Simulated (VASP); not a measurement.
Here is a VASP 6.6.1 calculation.

The input INCAR:

```
PREC     = Accurate       # precision mode
ENCUT    = 500            # plane-wave cutoff, eV
EDIFF    = 1E-6           # SCF threshold, eV
ISMEAR   = 0              # smearing method
SIGMA    = 0.01           # smearing width, eV
LREAL    = F              # projectors in reciprocal space
LASPH    = T              # aspherical terms in the spheres
NELM     = 120            # most SCF steps
ALGO     = Normal         # electronic algorithm
ISIF     = 2              # what is computed and relaxed
LWAVE    = F              # write WAVECAR
LCHARG   = F              # write CHGCAR
GGA      = PS             # functional
NBANDS   = 16             # bands
GGA_COMPAT= F
```

File KPOINTS:

```
regular mesh
0
Gamma
  6 6 6
```

POSCAR

```
Se
1.0
    4.0780487102      0.0000000000      0.0000000000
   -2.0390243551      3.5316937809      0.0000000000
    0.0000000000      0.0000000000      5.0919680463
Se
3
Direct
    0.2487243637      0.0000000000      0.3333333333
    0.0000000000      0.2487243637      0.6666666667
    0.7512756363      0.7512756363      0.0000000000
```

Potentials or basis: VASP PAW PBE potentials, release 64 (Se).

Launch:

```console
$ cat potpaw_PBE.64/Se/POTCAR > POTCAR
$ mpirun -np 1 vasp_std > vasp.out
```

Problem. Predict the largest force.

Solution. 0.059 eV/Å.

Problem. Estimate the band gap on the k mesh.

Solution. 0.55 eV.

Forces in eV/Å, atoms in the order of the input:
```
Se  -0.059  0.000  0.000
Se   0.029 -0.051  0.000
Se   0.029  0.051  0.000
```

Caveat: the cell differs from its parent crystal (in-plane strain +0.01); the PAW data sets were made with another functional, which shifts forces and pressure a little. A k mesh can miss the band edges.

The PBEsol single point behind this (3 atoms in its input) took 45 s of wall time on one MPI rank of Intel Xeon 8481C. The host was shared with other jobs, which can slow a run.
